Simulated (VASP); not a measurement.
Input of a VASP 6.6.1 run:

Contents of INCAR:

```
SYSTEM = Ta
PREC = Accurate
ENCUT = 400
EDIFF = 1E-8
ISMEAR = -1
SIGMA = 0.05
LREAL = .False.
LASPH = .True.
NELM = 120
ALGO = Normal
ISIF = 2
LWAVE = .False.
LCHARG = .False.
GGA = PE
LEFG = .True.
NBANDS = 12
GGA_COMPAT = .False.
```

File KPOINTS:

```
Automatic mesh
0
Gamma
  14 14 14
  0 0 0
```

The input POSCAR:

```
Ta
1.0
    0.0000000000      2.0685896787      2.0685896787
    2.0685896787      0.0000000000      2.0685896787
    2.0685896787      2.0685896787      0.0000000000
Ta
1
Direct
    0.0000000000      0.0000000000      0.0000000000
```

Potentials or basis: VASP PAW PBE potentials, release 64 (Ta_pv).

The run is started by

```console
$ cat potpaw_PBE.64/Ta_pv/POTCAR > POTCAR
$ mpirun -np 1 vasp_std > vasp.out
```

Predict the pressure.

13.1 GPa.

Caveat: without QUAD_EFG the Cq values of the log hold for a quadrupole moment of 1 mb, not for the nuclei.

Timing: the VASP run behind this needed 24 s on one MPI rank of Intel Xeon 8259CL. The host was shared with other jobs, which can slow a run.
